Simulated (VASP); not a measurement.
# Ti3Si in VASP: single point with PBE

Aim: the single point of Ti3Si with PBE.

All numbers are computed with VASP 6.6.1; they aren't measurements. Logs are shortened: lines on timing, memory, paths and dates and some standing lists are left out, and cuts for length are marked.

## 1. The cell of the first run

The cell holds a slab with vacuum, 4 atoms: a = 2.908 Å, b = 2.908 Å, c = 19.994 Å, α = 90.00°, β = 90.00°, γ = 120.00°.

## 2. Single point, PBE

File INCAR:

```
ALGO = Normal ; DIPOL = 0.5 0.5 0.373
EDIFF = 1E-6 ; ENCUT = 400
GGA = PE ; GGA_COMPAT = False
IDIPOL = 3 ; ISIF = 2
ISMEAR = 0 ; LASPH = True
LCHARG = False ; LDIPOL = True
LREAL = False ; LWAVE = False
NBANDS = 28 ; NELM = 120
NELMDL = -8 ; PREC = Accurate
SIGMA = 0.1
```

File KPOINTS:

```
k-points
0
Gamma
  9 9 1
```

File POSCAR:

```
Ti3Si
1.0
    2.9075446922      0.0000000000      0.0000000000
   -1.4537723461      2.5180075661      0.0000000000
    0.0000000000      0.0000000000     19.9935258017
Ti Si
3 1
Direct
    0.6666666667      0.3333333333      0.2000647629
    0.3333333333      0.6666666667      0.3124429303
    0.0000000000      0.0000000000      0.4248138065
    0.0000000000      0.0000000000      0.5531068042
```

Potentials or basis: VASP PAW PBE potentials, release 64 (Ti_sv, Si).

On the command line:

```console
> cat potpaw_PBE.64/Ti_sv/POTCAR potpaw_PBE.64/Si/POTCAR > POTCAR
> mpirun -np 1 vasp_std > vasp.out
```

OUTCAR:

```text
EDIFF = 1E-6
   ENCUT = 400
   GGA = PE
   ISIF = 2
   ISMEAR = 0
   LASPH = True
   LREAL = False
   NELM = 120
   NELMDL = -8
   PREC = Accurate

 ion  position               nearest neighbor table
   1  0.667  0.333  0.200-   2 2.80   2 2.80   2 2.80
   2  0.333  0.667  0.312-   3 2.80   3 2.80   3 2.80   1 2.80   1 2.80   1 2.80
   3  0.000  0.000  0.425-   4 2.57   2 2.80   2 2.80   2 2.80
   4  0.000  0.000  0.553-   3 2.57

  LATTYP: Found a hexagonal cell.
 ALAT       =     2.9075446922
 C/A-ratio  =     6.8764293995

  Lattice vectors:

 A1 = (   2.9075446922,   0.0000000000,   0.0000000000)
 A2 = (  -1.4537723461,   2.5180075661,   0.0000000000)
 A3 = (   0.0000000000,   0.0000000000,  19.9935258017)

Analysis of symmetry for initial positions (statically):
=====================================================================
 Subroutine PRICEL returns:
 Original cell was already a primitive cell.

 Routine SETGRP: Setting up the symmetry group for a
 hexagonal supercell.

 Subroutine GETGRP returns: Found  6 space group operations
 (whereof  6 operations were pure point group operations)
 out of a pool of 24 trial point group operations.

The static configuration has the point symmetry C_3v.

Analysis of symmetry for dynamics (positions and initial velocities):
=====================================================================
 Subroutine PRICEL returns:
 Original cell was already a primitive cell.

 Routine SETGRP: Setting up the symmetry group for a
 hexagonal supercell.

 Subroutine GETGRP returns: Found  6 space group operations
 (whereof  6 operations were pure point group operations)
 out of a pool of 24 trial point group operations.

The dynamic configuration has the point symmetry C_3v.

 Subroutine INISYM returns: Found  6 space group operations
 (whereof  6 operations are pure point group operations),
 and found     1 'primitive' translations

----------------------------------------------------------------------------------------

                                     Primitive cell

  volume of cell :     146.3770

  direct lattice vectors                    reciprocal lattice vectors
     2.907544692  0.000000000  0.000000000     0.343932804  0.198569697  0.000000000
    -1.453772346  2.518007566  0.000000000     0.000000000  0.397139394  0.000000000
     0.000000000  0.000000000 19.993525802     0.000000000  0.000000000  0.050016191

  length of vectors
     2.907544692  2.907544692 19.993525802     0.397139394  0.397139394  0.050016191

  position of ions in fractional coordinates (direct lattice)
     0.666666667  0.333333333  0.200064763
     0.333333333  0.666666667  0.312442930
     0.000000000  0.000000000  0.424813806
     0.000000000  0.000000000  0.553106804

  ion indices of the primitive-cell ions
   primitive index   ion index
                 1           1
                 2           2
                 3           3
                 4           4

----------------------------------------------------------------------------------------

 KPOINTS: k-points

Automatic generation of k-mesh.
 Grid dimensions read from file:
 generate k-points for:    9    9    1

 Generating k-lattice:

  Cartesian coordinates                     Fractional coordinates (reciprocal lattice)
     0.038214756  0.022063300  0.000000000     0.111111111  0.000000000  0.000000000
     0.000000000  0.044126599  0.000000000     0.000000000  0.111111111  0.000000000
     0.000000000  0.000000000  0.050016191     0.000000000  0.000000000  1.000000000

  Length of vectors
     0.044126599  0.044126599  0.050016191

  Shift w.r.t. Gamma in fractional coordinates (k-lattice)
     0.000000000  0.000000000  0.000000000

 Subroutine IBZKPT returns following result:
 ===========================================

 Found     12 irreducible k-points:

 Following reciprocal coordinates:
            Coordinates               Weight
  0.000000  0.000000  0.000000      1.000000
  0.111111 -0.000000  0.000000      6.000000
  0.222222  0.000000  0.000000      6.000000
  0.333333 -0.000000  0.000000      6.000000
  0.444444  0.000000  0.000000      6.000000
  0.111111  0.111111  0.000000      6.000000
  0.222222  0.111111  0.000000     12.000000
  0.333333  0.111111  0.000000     12.000000
  0.444444  0.111111  0.000000      6.000000
  0.222222  0.222222  0.000000      6.000000
  0.333333  0.222222  0.000000     12.000000
  0.333333  0.333333  0.000000      2.000000
   k-points           NKPTS =     12   k-points in BZ     NKDIM =     12   number of bands    NBANDS=     28
   number of dos      NEDOS =    301   number of ions     NIONS =      4
   total plane-waves  NPLWV =  56000
   dimension x,y,z NGX =    20 NGY =   20 NGZ =  140
   dimension x,y,z NGXF=    40 NGYF=   40 NGZF=  280
   ions per type =               3   1
   NGX,Y,Z   is equivalent  to a cutoff of  11.44, 11.44, 11.64 a.u.
   NGXF,Y,Z  is equivalent  to a cutoff of  22.87, 22.87, 23.28 a.u.
 SYSTEM =  unknown system
   PREC   = accura    normal or accurate (medium, high low for compatibility)
   ISTART =      0    job   : 0-new  1-cont  2-samecut
   ICHARG =      2    charge: 1-file 2-atom 10-const
   ISPIN  =      1    spin polarized calculation?
   LNONCOLLINEAR =      F non collinear calculations
   LSORBIT =      F    spin-orbit coupling
   LASPH  =      T    aspherical Exc in radial PAW
   ENCUT  =  400.0 eV  29.40 Ry    5.42 a.u.   4.74  4.74 32.60*2*pi/ulx,y,z
   NELM   =    120;   NELMIN=  2; NELMDL= -8     # of ELM steps
   EDIFF  = 0.1E-05   stopping-criterion for ELM
   LREAL  =      F    real-space projection
   EDIFFG = 0.1E-04   stopping-criterion for IOM
   NSW    =      0    number of steps for IOM
   IBRION =     -1    ionic relax: 0-MD 1-quasi-New 2-CG
   NFREE  =      0    steps in history (QN), initial steepest desc. (CG)
   ISIF   =      2    stress and relaxation
   ISYM   =      2    0-nonsym 1-usesym 2-fastsym
   POTIM  = 0.5000    time-step for ionic-motion
   TEBEG  =    0.0;   TEEND  =   0.0 temperature during run
   PSTRESS=    0.0 pullay stress
   NELECT =      40.0000    total number of electrons
   NUPDOWN=      -1.0000    fix difference up-down
   EMIN   =  10.00;   EMAX   =-10.00  energy-range for DOS
   EFERMI =   0.00;   METHOD = LEGACY
   ISMEAR =     0;   SIGMA  =   0.10  broadening in eV -4-tet -1-fermi 0-gaus
   EFERMI_NEDOS =   21; number of points for ismear=-14 and -15
   IALGO  =     38    algorithm
   IMIX   =      4    mixing-type and parameters
     AMIX     =   0.40;   BMIX     =  1.00
     AMIX_MAG =   1.60;   BMIX_MAG =  1.00
  volume/ion in A,a.u.               =      36.59       246.95
  Fermi-wavevector in a.u.,A,eV,Ry     =   1.062357  2.007564 15.355573  1.128603
  Thomas-Fermi vector in A             =   2.197805
   LORBIT       =      0    0 simple, 1 ext, 2 COOP (PROOUT), +10 PAW based schemes
   GGA     = PE    functional components
   LHFCALC =     F    Hartree Fock is set to
   AEXX    =    0.0000 exact exchange contribution
   IVDW    =     0    specifies the selected vdW correction
   LEPSILON=     F    determine dielectric tensor
   LRPA    =     F    only Hartree local field effects (RPA)
 non-spin polarized calculation
 Gauss-broadening in eV      SIGMA  =   0.10
  energy-cutoff  :      400.00
  volume of cell :      146.38
 maximum number of plane-waves:      2670
 NGX is ok and might be reduce to    20
   NGX =  9   NGY =  9   NGZ = 65

 dipolmoment           0.000000      0.000000     -0.006367 electrons x Angstroem

 number of electron      39.9999999 magnetization

 dipolmoment           0.000000      0.000000      0.009740 electrons x Angstroem

 Free energy of the ion-electron system (eV)
  ---------------------------------------------------
  ext. energy  EPLUGINS =         0.00000000
  ---------------------------------------------------
  free energy    TOTEN  =       -26.81766602 eV

  energy without entropy =      -26.78887617  energy(sigma->0) =      -26.80327110

 E-fermi :   1.5260     XC(G=0):  -6.2369

 val. band max:        1.4996099812   @ k =   0.2222   0.1111   0.0000
 cond. band min:       1.5664657575   @ k =   0.2222   0.0000   0.0000
 fundamental gap:      0.0668557763
 Fermi energy:         1.5259781731

 k-point     1 :       0.0000    0.0000    0.0000
  band No.  band energies     occupation
      1     -55.3236      2.00000
      2     -55.1725      2.00000
      3     -55.0694      2.00000
      4     -31.7872      2.00000
      5     -31.5023      2.00000
      6     -31.2869      2.00000
[... 20 lines left out ...]
     27       3.9010      0.00000
     28       3.9011      0.00000

 k-point     2 :       0.1111   -0.0000    0.0000
  band No.  band energies     occupation
      1     -55.3131      2.00000
      2     -55.1613      2.00000
      3     -55.0628      2.00000
      4     -31.7671      2.00000
      5     -31.5048      2.00000
      6     -31.3480      2.00000
[... 20 lines left out ...]
     27       3.6258      0.00000
     28       3.6786      0.00000

 k-point     3 :       0.2222    0.0000    0.0000
  band No.  band energies     occupation
      1     -55.2861      2.00000
      2     -55.1319      2.00000
      3     -55.0464      2.00000
      4     -31.7212      2.00000
      5     -31.5496      2.00000
      6     -31.4691      2.00000
[... 20 lines left out ...]
     27       3.4018      0.00000
     28       3.6000      0.00000

 k-point     4 :       0.3333   -0.0000    0.0000
  band No.  band energies     occupation
      1     -55.2556      2.00000
      2     -55.0971      2.00000
      3     -55.0295      2.00000
      4     -31.7300      2.00000
      5     -31.6658      2.00000
      6     -31.5685      2.00000
[... 20 lines left out ...]
     27       3.8033      0.00000
     28       4.0852      0.00000

 k-point     5 :       0.4444    0.0000    0.0000
  band No.  band energies     occupation
      1     -55.2355      2.00000
      2     -55.0724      2.00000
      3     -55.0200      2.00000
      4     -31.8225      2.00000
      5     -31.7169      2.00000
      6     -31.6686      2.00000
[... 20 lines left out ...]
     27       4.6220      0.00000
     28       4.7009      0.00000

 k-point     6 :       0.1111    0.1111    0.0000
  band No.  band energies     occupation
      1     -55.2943      2.00000
      2     -55.1410      2.00000
      3     -55.0513      2.00000
      4     -31.7333      2.00000
      5     -31.5235      2.00000
      6     -31.4386      2.00000
[... 20 lines left out ...]
     27       3.2498      0.00000
     28       3.7691      0.00000

 k-point     7 :       0.2222    0.1111    0.0000
  band No.  band energies     occupation
      1     -55.2656      2.00000
      2     -55.1088      2.00000
      3     -55.0347      2.00000
      4     -31.7018      2.00000
      5     -31.6149      2.00000
      6     -31.5245      2.00000
[... 20 lines left out ...]
     27       3.6344      0.00000
     28       3.9360      0.00000

 k-point     8 :       0.3333    0.1111    0.0000
  band No.  band energies     occupation
      1     -55.2402      2.00000
      2     -55.0785      2.00000
      3     -55.0219      2.00000
      4     -31.7699      2.00000
      5     -31.6814      2.00000
      6     -31.6189      2.00000
[... 20 lines left out ...]
     27       3.9916      0.00000
     28       4.2592      0.00000

 k-point     9 :       0.4444    0.1111    0.0000
  band No.  band energies     occupation
      1     -55.2301      2.00000
      2     -55.0655      2.00000
      3     -55.0179      2.00000
      4     -31.8165      2.00000
      5     -31.7087      2.00000
      6     -31.6640      2.00000
[... 20 lines left out ...]
     27       4.2029      0.00000
     28       4.5397      0.00000

 k-point    10 :       0.2222    0.2222    0.0000
  band No.  band energies     occupation
      1     -55.2421      2.00000
      2     -55.0808      2.00000
      3     -55.0227      2.00000
      4     -31.7268      2.00000
      5     -31.6465      2.00000
      6     -31.5866      2.00000
[... 20 lines left out ...]
     27       3.5328      0.00000
     28       3.7966      0.00000

 k-point    11 :       0.3333    0.2222    0.0000
  band No.  band energies     occupation
      1     -55.2267      2.00000
      2     -55.0609      2.00000
      3     -55.0164      2.00000
      4     -31.7566      2.00000
      5     -31.6650      2.00000
      6     -31.6141      2.00000
[... 20 lines left out ...]
     27       3.5735      0.00000
     28       4.0608      0.00000

 k-point    12 :       0.3333    0.3333    0.0000
  band No.  band energies     occupation
      1     -55.2212      2.00000
      2     -55.0533      2.00000
      3     -55.0146      2.00000
      4     -31.6967      2.00000
      5     -31.6654      2.00000
      6     -31.6341      2.00000
[... 20 lines left out ...]
     27       3.7738      0.00000
     28       3.8118      0.00000

------------------------ aborting loop because EDIFF is reached ----------------------------------------

 vacuum level on the upper side and lower side of the slab       (xc-potential included)        -0.083        -0.380

  FORCE on cell =-STRESS in cart. coord.  units (eV):
  Direction    XX          YY          ZZ          XY          YZ          ZX
  --------------------------------------------------------------------------------------
  -------------------------------------------------------------------------------------
  Total       -2.2900627     -2.2900627      0.4083202     -0.0000000      0.0000000      0.0000000
  in kB      -25.0660063    -25.0660063      4.4692908     -0.0000000      0.0000000      0.0000000
  external PRESSURE =     -15.2209072 kB  Pullay stress =       0.0000000 kB

 VOLUME and BASIS-vectors are now :
 -----------------------------------------------------------------------------
  energy-cutoff  :      400.00
  volume of cell :      146.38
      direct lattice vectors                 reciprocal lattice vectors
     2.907544692  0.000000000  0.000000000     0.343932804  0.198569697  0.000000000
    -1.453772346  2.518007566  0.000000000     0.000000000  0.397139394  0.000000000
     0.000000000  0.000000000 19.993525802     0.000000000  0.000000000  0.050016191

 POSITION                                       TOTAL-FORCE (eV/Angst)
 -----------------------------------------------------------------------------------
      1.45377      0.83934      4.00000        -0.000000     -0.000000      0.085428
     -0.00000      1.67867      6.24684         0.000000      0.000000     -0.468241
      0.00000      0.00000      8.49353        -0.000000      0.000000      0.367826
      0.00000      0.00000     11.05856        -0.000000      0.000000      0.014987
 -----------------------------------------------------------------------------------
    total drift:                                0.000000      0.000000      0.000278

  FREE ENERGIE OF THE ION-ELECTRON SYSTEM (eV)
  ---------------------------------------------------
  free  energy   TOTEN  =       -26.8176660223 eV

  energy  without entropy=      -26.7888761712  energy(sigma->0) =      -26.80327110

 vacuum level on the upper side and lower side of the slab         6.103         5.789
```

Run time: 2.5 min. Hardware: 1 thread of Intel Xeon (Emerald Rapids), shared host; peak memory 0.23 GiB.

What came out:

```yaml
Free_energy: -26.8177 eV
Largest_force: 0.468 eV/Å
Band_gap_on_the_k_mesh: zero (bands 20 and 21 overlap by 1.01 eV)
```

Forces on the atoms (eV/Å):
```
Ti   0.000  0.000  0.085
Ti   0.000  0.000 -0.468
Ti   0.000  0.000  0.368
Si   0.000  0.000  0.015
```

Levels at points of the mesh, in eV from the Fermi level:
| k point | band 17 | band 18 | band 19 | band 20 | band 21 | band 22 | band 23 | band 24 |
| --- | --- | --- | --- | --- | --- | --- | --- | --- |
| (0.00, 0.00, 0.00) | -2.23 | -0.12 | 0.66 | 0.69 | 0.69 | 0.84 | 0.84 | 0.84 |

The gap in the log of VASP goes by the Fermi energy; the results here count the filled bands.